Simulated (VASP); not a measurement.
# Al2O3 (Cmcm) in VASP: vibrations by perturbation theory with LDA

Aim: the vibrations by perturbation theory of Al2O3 with LDA.

Program: VASP 6.6.1. These are calculated values, not measurements. Logs are shortened: lines on timing, memory, paths and dates and some standing lists are left out, and cuts for length are marked.

## (1) The cell of the first run

The structure is orthorhombic, space group Cmcm (No. 63). The conventional cell has a = 2.640 Å, b = 8.789 Å, c = 6.850 Å, α = 90.00°, β = 90.00°, γ = 90.00°. Within 2.5 Å of Al (site symmetry 2/m) lie 6 O at 1.86 to 1.94 Å. Within 2.5 Å of Al (site symmetry m2m) lie 8 O at 1.85 to 2.46 Å. Within 2.8 Å of O (site symmetry m) lie 5 Al at 1.86 to 2.46 Å and 11 O at 2.38 to 2.76 Å. O (site symmetry m2m) has 4 Al at 1.85 to 1.94 Å and 12 O at 2.57 to 2.76 Å within 2.8 Å.

## (2) Vibrations by perturbation theory, LDA

INCAR

```
SYSTEM = Al2O3
  ALGO = Normal
  EDIFF = 1E-8
  ENCUT = 520
  GGA = CA
  IBRION = 8
  ISIF = 2
  ISMEAR = 0
  KPAR = 4
  LASPH = .True.
  LCHARG = .True.
  LREAL = .False.
  LWAVE = .False.
  NBANDS = 35
  NELM = 100
  NSW = 1
  PREC = Accurate
  SIGMA = 0.05
```

KPOINTS

```
k-points
0
Gamma
  10 10 4
  0 0 0
```

POSCAR

```
Al2O3
1.0
    1.3199567671     -4.3945328002      0.0000000000
    1.3199567671      4.3945328002      0.0000000000
    0.0000000000      0.0000000000      6.8504401530
Al O
4 6
Direct
    0.0000000000      0.0000000000      0.5000000000
    0.2475594777      0.7524405223      0.7500000000
    0.7524405223      0.2475594777      0.2500000000
    0.0000000000      0.0000000000      0.0000000000
    0.6361152298      0.3638847702      0.9235214306
    0.8958228060      0.1041771940      0.7500000000
    0.3638847702      0.6361152298      0.0764785694
    0.3638847702      0.6361152298      0.4235214306
    0.1041771940      0.8958228060      0.2500000000
    0.6361152298      0.3638847702      0.5764785694
```

Potentials or basis: VASP PAW LDA potentials, release 64 (Al, O).

Started as:

```bash
$ cat potpaw_LDA.64/Al/POTCAR potpaw_LDA.64/O/POTCAR > POTCAR
$ mpirun -np 4 vasp_std > vasp.out
```

OUTCAR:

```text
SYSTEM = Al2O3
   EDIFF = 1E-8
   ENCUT = 520
   GGA = CA
   IBRION = 8
   ISIF = 2
   ISMEAR = 0
   LASPH = .True.
   LREAL = .False.
   NELM = 100
   NSW = 1
   PREC = Accurate

 ion  position               nearest neighbor table
   1  0.000  0.000  0.500-  10 1.86   8 1.86  10 1.86   8 1.86   6 1.94   9 1.94   2 2.77   3 2.77
                             3 3.10   2 3.10   2 3.10   3 3.10
   2  0.248  0.752  0.750-   6 1.85   6 1.85  10 2.03   5 2.03   5 2.03  10 2.03   8 2.46   7 2.46
                             4 2.77   1 2.77   4 3.10   4 3.10   1 3.10   1 3.10
   3  0.752  0.248  0.250-   9 1.85   9 1.85   7 2.03   7 2.03   8 2.03   8 2.03  10 2.46   5 2.46
                             4 2.77   1 2.77   1 3.10   1 3.10   4 3.10   4 3.10
   4  0.000  0.000  0.000-   5 1.86   7 1.86   5 1.86   7 1.86   6 1.94   9 1.94   2 2.77   3 2.77
                             3 3.10   2 3.10   2 3.10   3 3.10
   5  0.636  0.364  0.924-   4 1.86   4 1.86   2 2.03   2 2.03   3 2.46
   6  0.896  0.104  0.750-   2 1.85   2 1.85   4 1.94   1 1.94
   7  0.364  0.636  0.076-   4 1.86   4 1.86   3 2.03   3 2.03   2 2.46
   8  0.364  0.636  0.424-   1 1.86   1 1.86   3 2.03   3 2.03   2 2.46
   9  0.104  0.896  0.250-   3 1.85   3 1.85   4 1.94   1 1.94
  10  0.636  0.364  0.576-   1 1.86   1 1.86   2 2.03   2 2.03   3 2.46

  LATTYP: Found a base centered orthorhombic cell.
 ALAT       =     2.6399135342
 B/A-ratio  =     3.3293005572
 C/A-ratio  =     2.5949486846

  Lattice vectors:

 A1 = (   1.3199567671,  -4.3945328002,   0.0000000000)
 A2 = (   1.3199567671,   4.3945328002,   0.0000000000)
 A3 = (   0.0000000000,   0.0000000000,   6.8504401530)
[... 1196 lines left out ...]
  z    -7.28333    -3.33510     9.59373     0.00000     3.89670     0.00000

 SECOND DERIVATIVES (NOT SYMMETRIZED)
 ------------------------------------
               1X          1Y          1Z          2X          2Y          2Z          3X          3Y          3Z          4X          4Y          4Z          5X          5Y          5Z          6X          6Y          6Z          7X          7Y          7Z          8X          8Y          8Z          9X          9Y          9Z         10X         10Y         10Z
  1X   -14.890587    0.000000    0.000000   -0.121105    0.000000    0.000000   -0.121105    0.000000    0.000000   -0.012663    0.000000    0.000000    0.055777    0.000000    0.000000    0.813852    0.000000    0.000000    0.055777    0.000000    0.000000    6.703101    0.000000    0.000000    0.813852    0.000000    0.000000    6.703101    0.000000    0.000000
  1Y     0.000000  -26.865014    5.826822    0.000000    7.572871   -1.487674    0.000000    7.572871   -1.487674    0.000000   -2.567239    0.753770    0.000000    0.165411    0.618449    0.000000    1.576726    0.126767    0.000000    0.165411    0.618449    0.000000    5.401118   -2.547839    0.000000    1.576726    0.126767    0.000000    5.401118   -2.547839
  1Z     0.000000    5.832657  -20.094495    0.000000    0.053322    1.999334    0.000000    0.053322    1.999334    0.000000   -0.747071    6.555292    0.000000   -0.435512   -2.792516    0.000000   -0.198603    2.261041    0.000000   -0.435512   -2.792516    0.000000   -1.962001    5.301742    0.000000   -0.198603    2.261041    0.000000   -1.962001    5.301742
  2X    -0.121225    0.000000    0.000000   -9.095039    0.000000    0.000000    0.026064    0.000000    0.000000   -0.121225    0.000000    0.000000    0.374235    0.000000    0.000000    8.013188    0.000000    0.000000    0.321245    0.000000    0.000000    0.321245    0.000000    0.000000   -0.092724    0.000000    0.000000    0.374235    0.000000    0.000000
  2Y     0.000000    7.581942    0.043973    0.000000  -21.124000    0.000000    0.000000   -3.025728    0.000000    0.000000    7.581942   -0.043973    0.000000    0.858113   -0.411892    0.000000    7.201753    0.000000    0.000000    0.191609    1.468190    0.000000    0.191609   -1.468190    0.000000   -0.315355    0.000000    0.000000    0.858113    0.411892
  2Z     0.000000   -1.487230    1.999302    0.000000   -0.000000  -10.404961    0.000000    0.000000    8.016081    0.000000    1.487230    1.999302    0.000000   -0.442989    2.322809    0.000000   -0.000000    5.420799    0.000000    0.887765   -3.713039    0.000000   -0.887765   -3.713039    0.000000   -0.000000   -4.250063    0.000000    0.442989    2.322809
  3X    -0.121225    0.000000    0.000000    0.026064    0.000000    0.000000   -9.095039    0.000000    0.000000   -0.121225    0.000000    0.000000    0.321245    0.000000    0.000000   -0.092724    0.000000    0.000000    0.374235    0.000000    0.000000    0.374235    0.000000    0.000000    8.013188    0.000000    0.000000    0.321245    0.000000    0.000000
  3Y     0.000000    7.581942    0.043973    0.000000   -3.025728    0.000000    0.000000  -21.124000    0.000000    0.000000    7.581942   -0.043973    0.000000    0.191609    1.468190    0.000000   -0.315355    0.000000    0.000000    0.858113   -0.411892    0.000000    0.858113    0.411892    0.000000    7.201753    0.000000    0.000000    0.191609   -1.468190
  3Z     0.000000   -1.487230    1.999302    0.000000    0.000000    8.016081    0.000000   -0.000000  -10.404961    0.000000    1.487230    1.999302    0.000000    0.887765   -3.713039    0.000000   -0.000000   -4.250063    0.000000   -0.442989    2.322809    0.000000    0.442989    2.322809    0.000000   -0.000000    5.420799    0.000000   -0.887765   -3.713039
  4X    -0.012663    0.000000    0.000000   -0.121105    0.000000    0.000000   -0.121105    0.000000    0.000000  -14.890587    0.000000    0.000000    6.703101    0.000000    0.000000    0.813852    0.000000    0.000000    6.703101    0.000000    0.000000    0.055777    0.000000    0.000000    0.813852    0.000000    0.000000    0.055777    0.000000    0.000000
  4Y     0.000000   -2.567239   -0.753770    0.000000    7.572871    1.487674    0.000000    7.572871    1.487674    0.000000  -26.865014   -5.826822    0.000000    5.401118    2.547839    0.000000    1.576726   -0.126767    0.000000    5.401118    2.547839    0.000000    0.165411   -0.618449    0.000000    1.576726   -0.126767    0.000000    0.165411   -0.618449
  4Z     0.000000    0.747071    6.555292    0.000000   -0.053322    1.999334    0.000000   -0.053322    1.999334    0.000000   -5.832657  -20.094495    0.000000    1.962001    5.301742    0.000000    0.198603    2.261041    0.000000    1.962001    5.301742    0.000000    0.435512   -2.792516    0.000000    0.198603    2.261041    0.000000    0.435512   -2.792516
  5X     0.055969    0.000000    0.000000    0.373664    0.000000    0.000000    0.321196    0.000000    0.000000    6.702461    0.000000    0.000000   -9.307977    0.000000    0.000000    0.476192    0.000000    0.000000    1.004089    0.000000    0.000000    0.003307    0.000000    0.000000    1.529953    0.000000    0.000000   -1.158855    0.000000    0.000000
  5Y     0.000000    0.160766   -0.434971    0.000000    0.866751   -0.473288    0.000000    0.203444    0.921256    0.000000    5.393616    1.961222    0.000000  -17.171927   -4.436520    0.000000    5.166069    0.505391    0.000000    6.196185    0.110987    0.000000   -0.097566    0.093832    0.000000   -0.143259    1.145674    0.000000   -0.574080    0.606417
  5Z     0.000000    0.618587   -2.803080    0.000000   -0.409352    2.330141    0.000000    1.475282   -3.717649    0.000000    2.549970    5.313402    0.000000   -4.432598  -16.180082    0.000000    0.306709    0.331624    0.000000    0.105726    0.132751    0.000000   -0.091175    1.376854    0.000000    0.488912    5.747975    0.000000   -0.612061    7.468064
  6X     0.813837    0.000000    0.000000    8.014508    0.000000    0.000000   -0.093377    0.000000    0.000000    0.813837    0.000000    0.000000    0.477034    0.000000    0.000000  -13.560866    0.000000    0.000000    1.530438    0.000000    0.000000    1.530438    0.000000    0.000000   -0.002885    0.000000    0.000000    0.477034    0.000000    0.000000
  6Y     0.000000    1.580658   -0.184851    0.000000    7.194406   -0.000000    0.000000   -0.325286   -0.000000    0.000000    1.580658    0.184851    0.000000    5.164324    0.308811    0.000000  -19.962541   -0.000000    0.000000   -0.145245    0.488820    0.000000   -0.145245   -0.488820    0.000000   -0.106053   -0.000000    0.000000    5.164324   -0.308811
  6Z     0.000000    0.129571    2.262895    0.000000   -0.000000    5.433052    0.000000   -0.000000   -4.260279    0.000000   -0.129571    2.262895    0.000000    0.487282    0.338163    0.000000   -0.000000  -19.830067    0.000000    1.161305    5.750518    0.000000   -1.161305    5.750518    0.000000   -0.000000    1.954143    0.000000   -0.487282    0.338163
  7X     0.055969    0.000000    0.000000    0.321196    0.000000    0.000000    0.373664    0.000000    0.000000    6.702461    0.000000    0.000000    1.004089    0.000000    0.000000    1.529953    0.000000    0.000000   -9.307977    0.000000    0.000000   -1.158855    0.000000    0.000000    0.476192    0.000000    0.000000    0.003307    0.000000    0.000000
  7Y     0.000000    0.160766   -0.434971    0.000000    0.203444    0.921256    0.000000    0.866751   -0.473288    0.000000    5.393616    1.961222    0.000000    6.196185    0.110987    0.000000   -0.143259    1.145674    0.000000  -17.171927   -4.436520    0.000000   -0.574080    0.606417    0.000000    5.166069    0.505391    0.000000   -0.097566    0.093832
  7Z     0.000000    0.618587   -2.803080    0.000000    1.475282   -3.717649    0.000000   -0.409352    2.330141    0.000000    2.549970    5.313402    0.000000    0.105726    0.132751    0.000000    0.488912    5.747975    0.000000   -4.432598  -16.180082    0.000000   -0.612061    7.468064    0.000000    0.306709    0.331624    0.000000   -0.091175    1.376854
  8X     6.702461    0.000000    0.000000    0.321196    0.000000    0.000000    0.373664    0.000000    0.000000    0.055969    0.000000    0.000000    0.003307    0.000000    0.000000    1.529953    0.000000    0.000000   -1.158855    0.000000    0.000000   -9.307977    0.000000    0.000000    0.476192    0.000000    0.000000    1.004089    0.000000    0.000000
  8Y     0.000000    5.393616   -1.961222    0.000000    0.203444   -0.921256    0.000000    0.866751    0.473288    0.000000    0.160766    0.434971    0.000000   -0.097566   -0.093832    0.000000   -0.143259   -1.145674    0.000000   -0.574080   -0.606417    0.000000  -17.171927    4.436520    0.000000    5.166069   -0.505391    0.000000    6.196185   -0.110987
  8Z     0.000000   -2.549970    5.313402    0.000000   -1.475282   -3.717649    0.000000    0.409352    2.330141    0.000000   -0.618587   -2.803080    0.000000    0.091175    1.376854    0.000000   -0.488912    5.747975    0.000000    0.612061    7.468064    0.000000    4.432598  -16.180082    0.000000   -0.306709    0.331624    0.000000   -0.105726    0.132751
  9X     0.813837    0.000000    0.000000   -0.093377    0.000000    0.000000    8.014508    0.000000    0.000000    0.813837    0.000000    0.000000    1.530438    0.000000    0.000000   -0.002885    0.000000    0.000000    0.477034    0.000000    0.000000    0.477034    0.000000    0.000000  -13.560866    0.000000    0.000000    1.530438    0.000000    0.000000
  9Y     0.000000    1.580658   -0.184851    0.000000   -0.325286   -0.000000    0.000000    7.194406   -0.000000    0.000000    1.580658    0.184851    0.000000   -0.145245    0.488820    0.000000   -0.106053   -0.000000    0.000000    5.164324    0.308811    0.000000    5.164324   -0.308811    0.000000  -19.962541   -0.000000    0.000000   -0.145245   -0.488820
  9Z     0.000000    0.129571    2.262895    0.000000   -0.000000   -4.260279    0.000000   -0.000000    5.433052    0.000000   -0.129571    2.262895    0.000000    1.161305    5.750518    0.000000   -0.000000    1.954143    0.000000    0.487282    0.338163    0.000000   -0.487282    0.338163    0.000000   -0.000000  -19.830067    0.000000   -1.161305    5.750518
 10X     6.702461    0.000000    0.000000    0.373664    0.000000    0.000000    0.321196    0.000000    0.000000    0.055969    0.000000    0.000000   -1.158855    0.000000    0.000000    0.476192    0.000000    0.000000    0.003307    0.000000    0.000000    1.004089    0.000000    0.000000    1.529953    0.000000    0.000000   -9.307977    0.000000    0.000000
 10Y     0.000000    5.393616   -1.961222    0.000000    0.866751    0.473288    0.000000    0.203444   -0.921256    0.000000    0.160766    0.434971    0.000000   -0.574080   -0.606417    0.000000    5.166069   -0.505391    0.000000   -0.097566   -0.093832    0.000000    6.196185   -0.110987    0.000000   -0.143259   -1.145674    0.000000  -17.171927    4.436520
 10Z     0.000000   -2.549970    5.313402    0.000000    0.409352    2.330141    0.000000   -1.475282   -3.717649    0.000000   -0.618587   -2.803080    0.000000    0.612061    7.468064    0.000000   -0.306709    0.331624    0.000000    0.091175    1.376854    0.000000   -0.105726    0.132751    0.000000   -0.488912    5.747975    0.000000    4.432598  -16.180082

 Eigenvectors and eigenvalues of the dynamical matrix
   1 f  =   23.088586 THz   145.069862 2PiTHz  770.152319 cm-1    95.486675 meV
   2 f  =   22.072913 THz   138.688205 2PiTHz  736.273139 cm-1    91.286194 meV
   3 f  =   21.711543 THz   136.417649 2PiTHz  724.219123 cm-1    89.791687 meV
   4 f  =   19.711688 THz   123.852190 2PiTHz  657.511145 cm-1    81.520955 meV
   5 f  =   19.485511 THz   122.431074 2PiTHz  649.966670 cm-1    80.585560 meV
   6 f  =   18.845029 THz   118.406811 2PiTHz  628.602512 cm-1    77.936743 meV
[... 19 lines left out ...]
  26 f  =    3.266461 THz    20.523777 2PiTHz  108.957397 cm-1    13.508989 meV
  27 f  =    2.161623 THz    13.581878 2PiTHz   72.103981 cm-1     8.939750 meV
  28 f/i=    0.001148 THz     0.007211 2PiTHz    0.038281 cm-1     0.004746 meV
  29 f/i=    0.004258 THz     0.026751 2PiTHz    0.142017 cm-1     0.017608 meV
  30 f/i=    0.007064 THz     0.044384 2PiTHz    0.235626 cm-1     0.029214 meV

 ELASTIC MODULI CONTR FROM IONIC RELAXATION (kBar)
 Direction    XX          YY          ZZ          XY          YZ          ZX
 --------------------------------------------------------------------------------
 XX        -614.1664   -240.6186    537.2898      0.0000     -0.0000     -0.0000
 YY        -240.6186   -605.0456   -295.6330      0.0000      0.0000      0.0000
 ZZ         537.2898   -295.6330  -1155.4678     -0.0000      0.0000      0.0000
 XY           0.0000      0.0000     -0.0000  -1571.1522      0.0000     -0.0000
 YZ          -0.0000      0.0000      0.0000      0.0000  -1599.8616     -0.0000
 ZX          -0.0000      0.0000      0.0000     -0.0000     -0.0000  -1227.5917
 --------------------------------------------------------------------------------
```

It took 17 min on 4 MPI ranks of Intel Xeon 6975P-C (Granite Rapids), shared host; peak memory 1.1 GiB.

What came out:

* Highest phonon frequency at Γ, LO-TO splitting left out: 770 cm⁻¹

Phonon frequencies in cm⁻¹ (negative: imaginary):
```tsv
q point	frequencies
(0.000, 0.000, 0.000)	0 0 0 72 109 184 232 243 325 328 370 381 394 417 436 442 509 523 533 541 548 578 612 613 629 650 658 724 736 770
```
